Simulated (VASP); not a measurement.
# Pb (Fm-3m) in VASP: further runs, part 2 of 2

VASP 6.6.1. Earlier steps stand in the parts before.

### 3 Single point, RPBE

This run uses another cell than the first one, of 33.97 Å³/atom.

The input, INCAR:

```
SYSTEM = Pb
PREC = Accurate
ENCUT = 500
EDIFF = 1E-6
ISMEAR = 0
SIGMA = 0.1
LREAL = .FALSE.
LASPH = .TRUE.
NELM = 120
ALGO = Normal
ISIF = 2
LWAVE = .FALSE.
LCHARG = .FALSE.
GGA = RP
NBANDS = 13
GGA_COMPAT = .FALSE.
```

The input, KPOINTS:

```
Automatic mesh
0
G
  14 14 14
  0 0 0
```

The input, POSCAR:

```
Pb
1.0
    0.0000000000      2.5704417872      2.5704417872
    2.5704417872      0.0000000000      2.5704417872
    2.5704417872      2.5704417872      0.0000000000
Pb
1
Direct
    0.0000000000      0.0000000000      0.0000000000
```

Potentials or basis: VASP PAW PBE potentials, release 64 (Pb_d).

On the command line:

```console
$ cat potpaw_PBE.64/Pb_d/POTCAR > POTCAR
$ mpirun -np 1 vasp_std > vasp.out
```

OUTCAR:

```text
SYSTEM = Pb
   PREC = Accurate
   ENCUT = 500
   EDIFF = 1E-6
   ISMEAR = 0
   LREAL = .FALSE.
   LASPH = .TRUE.
   NELM = 120
   ISIF = 2
   GGA = RP

 ion  position               nearest neighbor table
   1  0.000  0.000  0.000-

  LATTYP: Found a face centered cubic cell.
 ALAT       =     5.1408835744

  Lattice vectors:

 A1 = (   0.0000000000,   2.5704417872,   2.5704417872)
 A2 = (   2.5704417872,   0.0000000000,   2.5704417872)
 A3 = (   2.5704417872,   2.5704417872,   0.0000000000)

Analysis of symmetry for initial positions (statically):
=====================================================================
 Subroutine PRICEL returns:
 Original cell was already a primitive cell.

 Routine SETGRP: Setting up the symmetry group for a
 face centered cubic supercell.

 Subroutine GETGRP returns: Found 48 space group operations
 (whereof 48 operations were pure point group operations)
 out of a pool of 48 trial point group operations.

The static configuration has the point symmetry O_h .

Analysis of symmetry for dynamics (positions and initial velocities):
=====================================================================
 Subroutine PRICEL returns:
 Original cell was already a primitive cell.

 Routine SETGRP: Setting up the symmetry group for a
 face centered cubic supercell.

 Subroutine GETGRP returns: Found 48 space group operations
 (whereof 48 operations were pure point group operations)
 out of a pool of 48 trial point group operations.

The dynamic configuration has the point symmetry O_h .

 Subroutine INISYM returns: Found 48 space group operations
 (whereof 48 operations are pure point group operations),
 and found     1 'primitive' translations

----------------------------------------------------------------------------------------

                                     Primitive cell

  volume of cell :      33.9667

  direct lattice vectors                    reciprocal lattice vectors
     0.000000000  2.570441787  2.570441787    -0.194519091  0.194519091  0.194519091
     2.570441787  0.000000000  2.570441787     0.194519091 -0.194519091  0.194519091
     2.570441787  2.570441787  0.000000000     0.194519091  0.194519091 -0.194519091

  length of vectors
     3.635153637  3.635153637  3.635153637     0.336916949  0.336916949  0.336916949

  position of ions in fractional coordinates (direct lattice)
     0.000000000  0.000000000  0.000000000

  ion indices of the primitive-cell ions
   primitive index   ion index
                 1           1

----------------------------------------------------------------------------------------

 KPOINTS: Automatic mesh

Automatic generation of k-mesh.
 Grid dimensions read from file:
 generate k-points for:   14   14   14

 Generating k-lattice:

  Cartesian coordinates                     Fractional coordinates (reciprocal lattice)
    -0.013894221  0.013894221  0.013894221     0.071428571  0.000000000  0.000000000
     0.013894221 -0.013894221  0.013894221     0.000000000  0.071428571  0.000000000
     0.013894221  0.013894221 -0.013894221     0.000000000  0.000000000  0.071428571

  Length of vectors
     0.024065496  0.024065496  0.024065496

  Shift w.r.t. Gamma in fractional coordinates (k-lattice)
     0.000000000  0.000000000  0.000000000

 Subroutine IBZKPT returns following result:
 ===========================================

 Found    104 irreducible k-points:

 Following reciprocal coordinates:
            Coordinates               Weight
  0.000000  0.000000  0.000000      1.000000
  0.071429  0.000000  0.000000      8.000000
  0.142857  0.000000  0.000000      8.000000
  0.214286  0.000000  0.000000      8.000000
  0.285714  0.000000  0.000000      8.000000
  0.357143  0.000000  0.000000      8.000000
[... 16 lines left out ...]
  0.214286  0.142857  0.000000     24.000000
  0.285714  0.142857  0.000000     24.000000
 [... further k-points ...]
   k-points           NKPTS =    104   k-points in BZ     NKDIM =    104   number of bands    NBANDS=     13
   number of dos      NEDOS =    301   number of ions     NIONS =      1
   total plane-waves  NPLWV =  21952
   dimension x,y,z NGX =    28 NGY =   28 NGZ =   28
   dimension x,y,z NGXF=    56 NGYF=   56 NGZF=   56
   ions per type =               1
   NGX,Y,Z   is equivalent  to a cutoff of  12.81, 12.81, 12.81 a.u.
   NGXF,Y,Z  is equivalent  to a cutoff of  25.61, 25.61, 25.61 a.u.
 SYSTEM =  Pb
   PREC   = accura    normal or accurate (medium, high low for compatibility)
   ISTART =      0    job   : 0-new  1-cont  2-samecut
   ICHARG =      2    charge: 1-file 2-atom 10-const
   ISPIN  =      1    spin polarized calculation?
   LNONCOLLINEAR =      F non collinear calculations
   LSORBIT =      F    spin-orbit coupling
   LASPH  =      T    aspherical Exc in radial PAW
   ENCUT  =  500.0 eV  36.75 Ry    6.06 a.u.   6.63  6.63  6.63*2*pi/ulx,y,z
   NELM   =    120;   NELMIN=  2; NELMDL= -5     # of ELM steps
   EDIFF  = 0.1E-05   stopping-criterion for ELM
   LREAL  =      F    real-space projection
   EDIFFG = 0.1E-04   stopping-criterion for IOM
   NSW    =      0    number of steps for IOM
   IBRION =     -1    ionic relax: 0-MD 1-quasi-New 2-CG
   NFREE  =      0    steps in history (QN), initial steepest desc. (CG)
   ISIF   =      2    stress and relaxation
   ISYM   =      2    0-nonsym 1-usesym 2-fastsym
   POTIM  = 0.5000    time-step for ionic-motion
   TEBEG  =    0.0;   TEEND  =   0.0 temperature during run
   PSTRESS=    0.0 pullay stress
   NELECT =      14.0000    total number of electrons
   NUPDOWN=      -1.0000    fix difference up-down
   EMIN   =  10.00;   EMAX   =-10.00  energy-range for DOS
   EFERMI =   0.00;   METHOD = LEGACY
   ISMEAR =     0;   SIGMA  =   0.10  broadening in eV -4-tet -1-fermi 0-gaus
   EFERMI_NEDOS =   21; number of points for ismear=-14 and -15
   IALGO  =     38    algorithm
   IMIX   =      4    mixing-type and parameters
     AMIX     =   0.40;   BMIX     =  1.00
     AMIX_MAG =   1.60;   BMIX_MAG =  1.00
  volume/ion in A,a.u.               =      33.97       229.22
  Fermi-wavevector in a.u.,A,eV,Ry     =   1.218334  2.302318 20.195645  1.484338
  Thomas-Fermi vector in A             =   2.353624
   LORBIT       =      0    0 simple, 1 ext, 2 COOP (PROOUT), +10 PAW based schemes
   GGA     = RP    functional components
   LHFCALC =     F    Hartree Fock is set to
   AEXX    =    0.0000 exact exchange contribution
   IVDW    =     0    specifies the selected vdW correction
   LEPSILON=     F    determine dielectric tensor
   LRPA    =     F    only Hartree local field effects (RPA)
 non-spin polarized calculation
 Gauss-broadening in eV      SIGMA  =   0.10
  energy-cutoff  :      500.00
  volume of cell :       33.97
 maximum number of plane-waves:       886
   NGX = 13   NGY = 13   NGZ = 13

 number of electron      13.9999997 magnetization

 Free energy of the ion-electron system (eV)
  ---------------------------------------------------
  ext. energy  EPLUGINS =         0.00000000
  ---------------------------------------------------
  free energy    TOTEN  =        -3.18473762 eV

  energy without entropy =       -3.18280943  energy(sigma->0) =       -3.18377353

 E-fermi :   6.2080     XC(G=0):  -9.5478

 val. band max:        6.1665501206   @ k =  -0.4286   0.3571   0.0714
 cond. band min:       6.2831802076   @ k =  -0.2857   0.2857   0.0714
 fundamental gap:      0.1166300871
 Fermi energy:         6.2079839551

 k-point     1 :       0.0000    0.0000    0.0000
  band No.  band energies     occupation
      1     -10.8728      2.00000
      2     -10.8728      2.00000
      3     -10.8728      2.00000
      4     -10.7765      2.00000
      5     -10.7765      2.00000
      6      -4.8210      2.00000
      7      12.7869      0.00000
      8      12.7869      0.00000
      9      12.7869      0.00000
     10      15.8412      0.00000
     11      16.0973      0.00000
     12      17.8868      0.00000
     13      17.8868      0.00000
[... 353 lines left out ...]
 k-point    24 :       0.2857    0.1429    0.0000
  band No.  band energies     occupation
      1     -10.8989      2.00000
      2     -10.8313      2.00000
      3     -10.8121      2.00000
      4     -10.7812      2.00000
      5     -10.7267      2.00000
      6      -3.5691      2.00000
      7       7.1990      0.00000
      8      10.4837      0.00000
      9      10.6057      0.00000
     10      14.3121      0.00000
     11      15.7173      0.00000
     12      18.7951      0.00000
     13      19.8427      0.00000

 [... further k-points ...]

------------------------ aborting loop because EDIFF is reached ----------------------------------------

  FORCE on cell =-STRESS in cart. coord.  units (eV):
  Direction    XX          YY          ZZ          XY          YZ          ZX
  --------------------------------------------------------------------------------------
  -------------------------------------------------------------------------------------
  Total       -0.1450747     -0.1450747     -0.1450747     -0.0000000      0.0000000     -0.0000000
  in kB       -6.8430363     -6.8430363     -6.8430363     -0.0000000      0.0000000     -0.0000000
  external PRESSURE =      -6.8430363 kB  Pullay stress =       0.0000000 kB

 VOLUME and BASIS-vectors are now :
 -----------------------------------------------------------------------------
  energy-cutoff  :      500.00
  volume of cell :       33.97
      direct lattice vectors                 reciprocal lattice vectors
     0.000000000  2.570441787  2.570441787    -0.194519091  0.194519091  0.194519091
     2.570441787  0.000000000  2.570441787     0.194519091 -0.194519091  0.194519091
     2.570441787  2.570441787  0.000000000     0.194519091  0.194519091 -0.194519091

 POSITION                                       TOTAL-FORCE (eV/Angst)
 -----------------------------------------------------------------------------------
      0.00000      0.00000      0.00000         0.000000      0.000000      0.000000
 -----------------------------------------------------------------------------------
    total drift:                               -0.000000     -0.000000     -0.000000

  FREE ENERGIE OF THE ION-ELECTRON SYSTEM (eV)
  ---------------------------------------------------
  free  energy   TOTEN  =        -3.1847376226 eV

  energy  without entropy=       -3.1828094294  energy(sigma->0) =       -3.18377353
```

stdout:

```text
POSCAR found type information on POSCAR Pb
 POSCAR found :  1 types and       1 ions
 scaLAPACK will be used
 -----------------------------------------------------------------------------
|                                                                             |
|                                                                             |
|     You enforced a specific xc type in the INCAR file but a different       |
|     I HOPE YOU KNOW WHAT YOU ARE DOING!                                     |
|                                                                             |
 -----------------------------------------------------------------------------

 LDA part: xc-table for (Slater+PW92), standard interpolation
 POSCAR, INCAR and KPOINTS ok, starting setup
 FFT: planning ... GRIDC
 FFT: planning ... GRID_SOFT
 FFT: planning ... GRID
 WAVECAR not read
 entering main loop
```

It took 38 s on 1 thread of Intel Xeon 8481C, shared host; peak memory 0.18 GiB.

What came out:

- Free energy: -3.1847 eV
- Pressure: -0.7 GPa
- Band gap on the k mesh: zero (bands 7 and 8 overlap by 7.91 eV)

Levels at points of the mesh, in eV from the Fermi level:
| k point | band 4 | band 5 | band 6 | band 7 | band 8 | band 9 | band 10 | band 11 |
| --- | --- | --- | --- | --- | --- | --- | --- | --- |
| (0.00, 0.00, 0.00) | -16.98 | -16.98 | -11.03 | 6.58 | 6.58 | 6.58 | 9.63 | 9.89 |
| (0.50, 0.00, 0.00) | -16.89 | -16.89 | -8.02 | -3.67 | 5.00 | 5.00 | 8.49 | 9.11 |
| (0.50, 0.50, 0.00) | -16.86 | -16.86 | -6.87 | -2.84 | 1.94 | 1.94 | 5.05 | 6.29 |

Caveat: the PAW data sets were made with another functional, which shifts forces and pressure a little; spin-orbit coupling is left out, which moves the levels of the heavy elements.

The gap in the log of VASP goes by the Fermi energy; the results here count the filled bands.